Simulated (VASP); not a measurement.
Write the native input for VASP 6.6.1 that does the following.

```
Task                   : single point
Functional             : PBE
Dispersion             : D3(BJ)
Potentials or basis    : VASP PAW PBE potentials, release 64 (Zn, Se)
Cutoff                 : 500 eV
k mesh                 : 8 × 8 × 8
Occupations            : gaussian, width 0.02 eV
Spin                   : no spin polarisation
Dipole correction      : no
Further INCAR settings : ALGO = Normal; EDIFF = 1e-06; NBANDS = 16
```

The structure of ZnSe lies in POSCAR:

```
ZnSe
1.0
    0.0000000000      2.8287305208      2.8287305208
    2.8287305208      0.0000000000      2.8287305208
    2.8287305208      2.8287305208      0.0000000000
Zn Se
1 1
Direct
    0.0000000000      0.0000000000      0.0000000000
    0.7500000000      0.7500000000      0.7500000000
```

The input as run:

INCAR

```
ALGO = Normal ; EDIFF = 1E-6
ENCUT = 500 ; GGA = PE
GGA_COMPAT = False ; ISIF = 2
ISMEAR = 0 ; IVDW = 12
LASPH = True ; LCHARG = True
LELF = True ; LREAL = False
LVHAR = True ; LWAVE = False
NBANDS = 16 ; NELM = 120
PREC = Accurate ; SIGMA = 0.02
```

KPOINTS

```
k-points
0
Gamma
  8 8 8
```

Potentials or basis: VASP PAW PBE potentials, release 64 (Zn, Se).

Command:

```bash
$ cat potpaw_PBE.64/Zn/POTCAR potpaw_PBE.64/Se/POTCAR > POTCAR
$ mpirun -np 1 vasp_std > vasp.out
```

It gave:

```json
{"Pressure": "0.2 GPa", "Band gap on the k mesh": "1.31 eV", "Dispersion energy per atom": "-0.324 eV"}
```

It took 18 s on 1 thread of Intel(R) Xeon(R) Platinum 8375C CPU @ 2.90GHz (Ice Lake), with other jobs on the host, peak memory 0.18 GiB.
